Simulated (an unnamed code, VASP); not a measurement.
## Two plane-wave programs on KI

```
K I
1.0
     2.92215   -3.87817    0.00000
     2.92215    3.87817    0.00000
     0.00000    0.00000    9.02383
K I
2 2
Direct
  0.75000 0.25000 0.75000
  0.25000 0.75000 0.25000
  0.00000 0.50000 0.00000
  0.50000 0.00000 0.00000
```

Alike in both runs: task relaxation of cell and atoms; functional PBE; k mesh 4 × 4 × 2; occupations gaussian, width 0.1 eV; no spin polarisation.

```csv
,VASP,unnamed code
version,VASP 6.6.1,unnamed code
potentials or method,"VASP PAW PBE potentials, release 64 (K_sv, I), cutoff 600 eV","scalar-relativistic, plane waves, PAW"
valence electrons in the cell,32,52
```

VASP gave:

```
gap on the k mesh at the Fermi level, each at its own relaxed structure (eV)  : 3.51
relaxed volume (Å³/atom)                                                      : 76.42
relaxed length of the cell vector where the two differ most in proportion (Å) : 7.965
```

Task: Estimate the unnamed code's values.

Result: gap on the k mesh at the Fermi level, each at its own relaxed structure (eV): 3.31; relaxed volume (Å³/atom): 67.02; relaxed length of the cell vector where the two differ most in proportion (Å): 7.410.

One of these differences is far larger than is usual between the two programs; its cause wasn't traced. VASP's potentials hold 32 valence electrons a cell and the unnamed code's 52, so a difference there can come from the potentials and not from the codes.

Neither program's run includes spin-orbit coupling. Noted on VASP's run: the volume moved by over 15 %.

Cost of the runs:

- unnamed code: 5.2 min of wall time on 1 thread of an Intel Xeon Platinum 8259CL (Skylake/Cascade Lake), started by `dft run input.yaml --threads 1 --pin off --max-ram 2560MiB --backend cpu --events-out ev --progress --plain --runs-dir out`.

Each run was timed once on a host shared with other jobs, which can slow it. The unnamed code's time covers its whole relaxation, of 32 steps. The unnamed code was a development build.
